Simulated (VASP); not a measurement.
A run of VASP 6.6.1 is set up as follows.

Contents of INCAR:

```
SYSTEM = Si
PREC = Accurate
ENCUT = 520
EDIFF = 1E-6
ISMEAR = 0
SIGMA = 0.01
LREAL = Auto
LASPH = .TRUE.
NELM = 60
ALGO = Normal
ISIF = 2
LWAVE = .FALSE.
LCHARG = .FALSE.
GGA = PE
NBANDS = 166
```

KPOINTS

```
regular mesh
0
G
  1 1 1
  0 0 0
```

The input POSCAR:

```
Si
1.0
   10.8620000000      0.0000000000      0.0000000000
    0.0000000000     10.8620000000      0.0000000000
    0.0000000000      0.0000000000     10.8620000000
Si
64
Direct
    0.0000000000      0.0000000000      0.0000000000
    0.1250000000      0.1250000000      0.1250000000
    0.1250000000      0.8750000000      0.8750000000
    0.8750000000      0.1250000000      0.8750000000
    0.8750000000      0.8750000000      0.1250000000
    0.0000000000      0.2500000000      0.2500000000
    0.0000000000      0.2500000000      0.7500000000
    0.0000000000      0.7500000000      0.2500000000
    0.0000000000      0.7500000000      0.7500000000
    0.2500000000      0.0000000000      0.2500000000
    0.2500000000      0.0000000000      0.7500000000
    0.7500000000      0.0000000000      0.2500000000
    0.7500000000      0.0000000000      0.7500000000
    0.2500000000      0.2500000000      0.0000000000
    0.2500000000      0.7500000000      0.0000000000
    0.7500000000      0.2500000000      0.0000000000
    0.7500000000      0.7500000000      0.0000000000
    0.1250000000      0.1250000000      0.6250000000
    0.1250000000      0.6250000000      0.1250000000
    0.6250000000      0.1250000000      0.1250000000
    0.1250000000      0.3750000000      0.8750000000
    0.1250000000      0.8750000000      0.3750000000
    0.6250000000      0.8750000000      0.8750000000
    0.3750000000      0.1250000000      0.8750000000
    0.8750000000      0.1250000000      0.3750000000
    0.8750000000      0.6250000000      0.8750000000
    0.3750000000      0.8750000000      0.1250000000
    0.8750000000      0.3750000000      0.1250000000
    0.8750000000      0.8750000000      0.6250000000
    0.0000000000      0.0000000000      0.5000000000
    0.0000000000      0.5000000000      0.0000000000
    0.5000000000      0.0000000000      0.0000000000
    0.1250000000      0.6250000000      0.6250000000
    0.6250000000      0.1250000000      0.6250000000
    0.6250000000      0.6250000000      0.1250000000
    0.1250000000      0.3750000000      0.3750000000
    0.6250000000      0.3750000000      0.8750000000
    0.6250000000      0.8750000000      0.3750000000
    0.3750000000      0.1250000000      0.3750000000
    0.3750000000      0.6250000000      0.8750000000
    0.8750000000      0.6250000000      0.3750000000
    0.3750000000      0.3750000000      0.1250000000
    0.3750000000      0.8750000000      0.6250000000
    0.8750000000      0.3750000000      0.6250000000
    0.5000000000      0.2500000000      0.2500000000
    0.5000000000      0.2500000000      0.7500000000
    0.5000000000      0.7500000000      0.2500000000
    0.5000000000      0.7500000000      0.7500000000
    0.2500000000      0.5000000000      0.2500000000
    0.2500000000      0.5000000000      0.7500000000
    0.7500000000      0.5000000000      0.2500000000
    0.7500000000      0.5000000000      0.7500000000
    0.2500000000      0.2500000000      0.5000000000
    0.2500000000      0.7500000000      0.5000000000
    0.7500000000      0.2500000000      0.5000000000
    0.7500000000      0.7500000000      0.5000000000
    0.6250000000      0.6250000000      0.6250000000
    0.6250000000      0.3750000000      0.3750000000
    0.3750000000      0.6250000000      0.3750000000
    0.3750000000      0.3750000000      0.6250000000
    0.0000000000      0.5000000000      0.5000000000
    0.5000000000      0.0000000000      0.5000000000
    0.5000000000      0.5000000000      0.0000000000
    0.5000000000      0.5000000000      0.5000000000
```

Potentials or basis: VASP PAW PBE potentials, release 64 (Si).

The run is started by

```sh
$ cat potpaw_PBE.64/Si/POTCAR > POTCAR
$ mpirun -np 1 vasp_gam > vasp.out
```

Predict the pressure.

2.8 GPa.

Predict the band gap on the k mesh.

0.69 eV.

Caveat: the k points lie up to 0.58 Å⁻¹ apart; an odd mesh through Γ misses points on the zone boundary, where band edges can lie.

Run time: the PBE single point behind this (64 atoms in its input) needed 3.7 min on one MPI rank of Intel Xeon Platinum 8488C (Sapphire Rapids). The host was shared, so the time is rough.
